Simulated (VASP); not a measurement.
A run of VASP 6.6.1:

File INCAR:

```
PREC = Accurate
ENCUT = 500
EDIFF = 1E-6
ISMEAR = -1
SIGMA = 0.05
LREAL = F
LASPH = T
NELM = 120
ALGO = Normal
ISIF = 2
LWAVE = F
LCHARG = F
GGA = PE
NBANDS = 34
GGA_COMPAT = F
```

The input KPOINTS:

```
regular mesh
0
Gamma
  4 4 4
```

The input POSCAR:

```
Nb
1.0
    4.2039136223      0.0000000000      0.0000000000
    0.0000000000      4.2039136223      0.0000000000
    0.0000000000      0.0000000000      4.2039136223
Nb
4
Direct
    0.0000000000      0.0000000000      0.0000000000
    0.0000000000      0.5000000000      0.5000000000
    0.5000000000      0.0000000000      0.5000000000
    0.5000000000      0.5000000000      0.0000000000
```

Potentials or basis: VASP PAW PBE potentials, release 64 (Nb_sv).

Run with:

```sh
$ cat potpaw_PBE.64/Nb_sv/POTCAR > POTCAR
$ mpirun -np 1 vasp_std > vasp.out
```

Hardware: 1 thread of Intel Xeon 8481C, on a shared host.

How long does it take, and how much memory?

Run time: 17 s on 1 thread of Intel Xeon 8481C, with other jobs on the host, peak memory 0.17 GiB. Counts: scf iterations 13, k points 10.
